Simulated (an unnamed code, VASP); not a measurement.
**Ru in VASP and in the unnamed code**

The input INCAR:

```
ALGO = Normal
EDIFF = 1E-7
ENCUT = 520
ISIF = 2
ISMEAR = -1
LASPH = True
LCHARG = False
LREAL = False
LWAVE = False
NBANDS = 36
NELM = 100
PREC = Accurate
SIGMA = 0.1
```

KPOINTS

```
k-points
0
Gamma
  15 15 4
```

Contents of POSCAR:

```
Ru
1.0
    2.6990899224      0.0000000000      0.0000000000
   -1.3495449612      2.3374804399      0.0000000000
    0.0000000000      0.0000000000      8.6669806153
Ru
4
Direct
    0.0000000000      0.0000000000      1.0000000000
    0.0000000000      0.0000000000      0.5000000000
    0.3333333333      0.6666666667      0.2500000000
    0.6666666667      0.3333333333      0.7500000000
```

Input for the unnamed code:

```yaml
crystal:
  lattice:
    - [2.6990899224, 0.0, 0.0]
    - [-1.3495449612, 2.3374804399, 0.0]
    - [0.0, 0.0, 8.6669806153]
  atoms:
    - { symbol: Ru, position: [0.0, 0.0, 1.0] }
    - { symbol: Ru, position: [0.0, 0.0, 0.5] }
    - { symbol: Ru, position: [0.3333333333, 0.6666666667, 0.25] }
    - { symbol: Ru, position: [0.6666666667, 0.3333333333, 0.75] }
hamiltonian:
  xc: lda
  pseudopotentials:
    kind: paw
    paw:
      Ru: "pseudopotentials/Ru.paw"
basis:
  ecutwfc: 420
  fft_grid_basis: typed
kpoints:
  mp_grid: { grid: [15, 15, 4], shift: [0, 0, 0] }
magnetization:
  spin_polarized: false
scf:
  occupations: { method: fermi_dirac, width: 0.1 }
  lower_state_search: "off"
output:
  stress: true
  write_density: true
  write_potential: true
  elf: true
  volumetric_format: npy
```

Alike in both runs: task single point; functional LDA; k mesh 15 × 15 × 4; occupations fermi-dirac, width 0.1 eV; no spin polarisation.

|  | VASP | unnamed code |
| --- | --- | --- |
| version | VASP 6.6.1 | unnamed code |
| potentials or method | VASP PAW LDA potentials, release 64 (Ru_pv), cutoff 520 eV | plane waves (420 eV) with PAW, scalar-relativistic |
| valence electrons in the cell | 56 | 64 |

|  | VASP | unnamed code | unnamed code less VASP |
| --- | --- | --- | --- |
| pressure (GPa) | -12.2 | -13.0 | -0.79 |
| traceless stress, the component that is largest in VASP (GPa) | 0.58 | 0.56 | -0.023 |

LDA's correlation is that of Perdew and Zunger in VASP and of Perdew and Wang (1992) in the unnamed code. VASP's potentials hold 56 valence electrons a cell and the unnamed code's 64, so a difference there can come from the potentials and not from the codes.
